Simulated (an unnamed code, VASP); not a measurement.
## Two plane-wave programs on BiS

POSCAR

```
BiS
1.0
    0.0000000000      2.9426640000      2.9426640000
    2.9426640000      0.0000000000      2.9426640000
    2.9426640000      2.9426640000      0.0000000000
Bi S
1 1
Direct
    0.0000000000      0.0000000000      0.0000000000
    0.2500000000      0.2500000000      0.2500000000
```

INCAR.step1

```
SYSTEM = BiS
PREC = Accurate
ENCUT = 550
ISMEAR = -1
SIGMA = 0.1
LREAL = .False.
LASPH = .True.
NELM = 120
NBANDS = 18
GGA = PE
ALGO = Normal
EDIFF = 1E-5
LWAVE = .True.
LCHARG = .False.
GGA_COMPAT = .False.
```

File INCAR.step2:

```
SYSTEM = BiS
PREC = Accurate
ENCUT = 550
EDIFF = 1E-6
ISMEAR = -1
SIGMA = 0.1
LREAL = .False.
LASPH = .True.
NELM = 120
ALGO = Normal
ISIF = 2
LWAVE = .False.
LCHARG = .False.
METAGGA = R2SCAN
LMIXTAU = .True.
NBANDS = 18
ISTART = 1
GGA_COMPAT = .False.
```

File KPOINTS:

```
Automatic mesh
0
Gamma
  10 10 10
  0 0 0
```

Input for the unnamed code:

```yaml
crystal:
  lattice:
    - [0.0, 2.942664, 2.942664]
    - [2.942664, 0.0, 2.942664]
    - [2.942664, 2.942664, 0.0]
  atoms:
    - { symbol: Bi, position: [0.0, 0.0, 0.0] }
    - { symbol: S, position: [0.25, 0.25, 0.25] }
  symmetry: { tolerance: 0.0003 }
kpoints:
  mp_grid: { grid: [10, 10, 10], shift: [0, 0, 0] }
  band_path:
    path:
      - [-0.375, 0.0, 0.375]
      - [0.0, 0.0, 0.0]
      - [0.0, 0.0, 0.5]
      - [-0.5, -0.25, 0.25]
      - [-0.5, -0.5, 0.0]
    npoints: 13
magnetization:
  spin_polarized: false
scf:
  occupations: { method: fermi_dirac }
  lower_state_search: "off"
  max_iter: 200
hamiltonian:
  pseudopotentials: { kind: paw }
  xc: r2scan
basis:
  ecutwfc: 500
  fft_grid_basis: typed
output:
  forces: true
  stress: true
  eigenvalues: true
  bader: true
  populations: true
  elf: true
  write_potential: true
  volumetric_format: npy
  dos:
    e_range: [-12, 8]
    de: 0.05
    projected: { site_lists: { Bi: [Bi], S: [S] } }
checkpoint:
  read: saved_state
```

Alike in both runs: task single point; functional r2SCAN; k mesh 10 × 10 × 10; no spin polarisation.

|  | VASP | unnamed code |
| --- | --- | --- |
| version | VASP 6.6.1 | unnamed code |
| potentials or method | VASP PAW PBE potentials, release 64 (Bi_d, S) | PAW plane waves |
| plane-wave cutoff (eV) | 550 | 500 |
| occupations | fermi-dirac, width 0.1 eV | fermi-dirac |
| valence electrons in the cell | 21 | 21 |

VASP gave:

| Quantity | Value |
| --- | --- |
| pressure (GPa) | 24.3 |

Q: Estimate the unnamed code's values.

A: Pressure (GPa): 24.2.

VASP's potentials were made for PBE, not for r2SCAN.

Neither program's run includes spin-orbit coupling.
